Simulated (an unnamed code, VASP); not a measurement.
## One calculation of CdS, two programs

The input INCAR:

```
ALGO = Normal
EDIFF = 1E-6
ENCUT = 520
GGA = RP
ISIF = 2
ISMEAR = -1
IVDW = 12
LASPH = True
LCHARG = True
LELF = True
LREAL = False
LVHAR = True
LWAVE = False
NBANDS = 26
NELM = 60
PREC = Accurate
SIGMA = 0.05
```

File KPOINTS:

```
k-points
0
Gamma
  7 7 4
```

Contents of POSCAR:

```
CdS
1.0
    4.1774842447      0.0000000000      0.0000000000
   -2.0887421223      3.6178074798      0.0000000000
    0.0000000000      0.0000000000      6.7816171943
Cd S
2 2
Direct
    0.6666666667      0.3333333333      0.5000000000
    0.3333333333      0.6666666667      0.0000000000
    0.6666666667      0.3333333333      0.8750000000
    0.3333333333      0.6666666667      0.3750000000
```

File input.yaml:

```yaml
crystal:
  lattice:
    - [4.1774842447, 0.0, 0.0]
    - [-2.0887421223, 3.6178074798, 0.0]
    - [0.0, 0.0, 6.7816171943]
  atoms:
    - { symbol: Cd, position: [0.6666666667, 0.3333333333, 0.5] }
    - { symbol: Cd, position: [0.3333333333, 0.6666666667, 0.0] }
    - { symbol: S, position: [0.6666666667, 0.3333333333, 0.875] }
    - { symbol: S, position: [0.3333333333, 0.6666666667, 0.375] }
hamiltonian:
  xc: rpbe
  pseudopotentials: { kind: paw }
  dispersion: d3bj
kpoints:
  mp_grid: { grid: [7, 7, 4] }
scf:
  occupations: { method: fermi_dirac, width: 0.05 }
output:
  forces: true
  stress: true
  eigenvalues: true
```

Alike in both runs: task single point; functional RPBE; dispersion D3(BJ); k mesh 7 × 7 × 4; occupations fermi-dirac, width 0.05 eV; no spin polarisation.

|  | VASP | unnamed code |
| --- | --- | --- |
| version | VASP 6.6.1 | unnamed code |
| potentials or method | VASP PAW PBE potentials, release 64 (Cd, S) | unnamed-code PAW |
| plane-wave cutoff (eV) | 520 | 420 |
| valence electrons in the cell | 36 | 52 |

The unnamed code gave:

- gap on the k mesh at the Fermi level (eV): 1.34
- least direct gap on the mesh (eV): 1.34
- pressure (GPa): -5.3
- traceless stress, the component that is largest in VASP (GPa): 0.23
- rms of the force components (eV/Å): 0.049

Problem. Estimate VASP's values.

Solution. gap on the k mesh at the Fermi level (eV): 1.34; least direct gap on the mesh (eV): 1.34; pressure (GPa): -5.0; traceless stress, the component that is largest in VASP (GPa): 0.24; rms of the force components (eV/Å): 0.049.

VASP's potentials were made for PBE, not for RPBE. Atom by atom the forces differ by 0.001 eV/Å (rms over components). VASP's potentials hold 36 valence electrons a cell and the unnamed code's 52, so a difference there can come from the potentials and not from the codes.

Noted on the unnamed code's run: odd divisions of the mesh miss points on the zone boundary, where band edges often lie, so the gap on the mesh can be too wide.

Time and hardware:

- unnamed code: 3.8 s of wall time on 2 threads of an Arm Neoverse V1, started by `dft run input.yaml --threads 2 --pin off --max-ram 5120MiB --backend cpu --events-out ev --progress --plain --runs-dir out`.

Each run was timed once on a host shared with other jobs, which can slow it. A time includes anything else that the run computed. The unnamed code was a development build. These times show the scale of the cost.
